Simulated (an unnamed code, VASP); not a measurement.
# Two plane-wave programs on MgGa3As3

```
CELL_PARAMETERS angstrom
3.50171 0.00000 0.00000
0.00000 3.95262 0.00000
0.00000 0.00000 9.13259
ATOMIC_POSITIONS crystal
Mg 0.50000 0.00000 0.00000
Ga 0.50000 0.50000 0.17805
Ga 0.50000 0.50000 0.82195
Ga 0.00000 0.00000 0.50000
As 0.50000 0.00000 0.32195
As 0.00000 0.50000 0.00000
As 0.50000 0.00000 0.67805
```

Alike in both runs: task relaxation of cell and atoms; functional PBE; k mesh 6 × 4 × 2; occupations gaussian, width 0.1 eV; no spin polarisation.

|  | VASP | unnamed code |
| --- | --- | --- |
| version | VASP 6.6.1 | unnamed code |
| potentials or method | VASP PAW PBE potentials, release 64 (Mg, Ga_d, As), cutoff 600 eV | scalar-relativistic, plane waves, PAW |
| valence electrons in the cell | 56 | 94 |

|  | VASP | unnamed code | unnamed code less VASP |
| --- | --- | --- | --- |
| gap on the k mesh at the Fermi level, each at its own relaxed structure (eV) | none | none | - |
| relaxed volume (Å³/atom) | 23.89 | 23.80 | -0.088 |
| relaxed cell length with the largest relative difference (Å) | 9.892 | 10.001 | +0.1094 |

A gap of «none» marks a metal or a gap that the smearing closes. VASP's potentials hold 56 valence electrons a cell and the unnamed code's 94, so a difference there can come from the potentials and not from the codes.

The k mesh is coarse, so the values compare programs but aren't converged. Noted on VASP's run: the volume moved by over 15 %.

How long it took:

|  | VASP | unnamed code |
| --- | --- | --- |
| wall time | not given | 116 s |
| run on | 1 core | 1 thread |
| processor | Intel Xeon 6975P-C (Granite Rapids) | Arm Neoverse V1 |
| launch command | `mpirun -np 1 vasp_std > vasp.out` | `dft run input.yaml --threads 1 --pin off --max-ram 2560MiB --backend cpu --events-out ev --progress --plain --runs-dir out` |

Each time is that of a single run on a host shared with other jobs, which can slow it. The unnamed code's time covers its whole relaxation, of 9 steps. The unnamed code was a development build. These times show the scale of the cost.
